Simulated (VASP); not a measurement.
Li2O, 3 atoms in the cell. The structure is orthorhombic, space group Imm2 (No. 44). Conventional cell: a = 3.291 Å, b = 3.291 Å, c = 4.654 Å, α = 90.00°, β = 90.00°, γ = 90.00°. Li (site symmetry mm2) has 5 Li at 1.83 to 2.38 Å and 4 O at 2.02 Å within 2.4 Å. Within 2.4 Å of Li (site symmetry mm2) lie 4 O at 1.77 to 2.34 Å and 5 Li at 1.83 to 2.38 Å. O (site symmetry mm2) has 8 Li at 1.77 to 2.34 Å within 2.4 Å. 

```yaml
Program: VASP 6.6.1
Task: single point
Functional: PBEsol
Potentials_or_basis: VASP PAW PBE potentials, release 64 (Li_sv, O)
Cutoff: 750 eV
k_mesh: 6 × 6 × 6
Occupations: gaussian, width 0.1 eV
Spin: no spin polarisation
Dipole_correction: no
Further_INCAR_settings: ALGO = Normal; EDIFF = 1e-06; NBANDS = 13
```

Potentials or basis: VASP PAW PBE potentials, release 64 (Li_sv, O).

Launch:

```bash
$ cat potpaw_PBE.64/Li_sv/POTCAR potpaw_PBE.64/O/POTCAR > POTCAR
$ mpirun -np 1 vasp_std > vasp.out
```

Hardware: 1 thread of Intel Xeon 8259CL (shared host).

Question: How long does it take, and how much memory?

Answer: It took 47 s on 1 thread of Intel Xeon 8259CL, on a shared host, peak memory 0.17 GiB. Counts: scf iterations 12, k points 46.
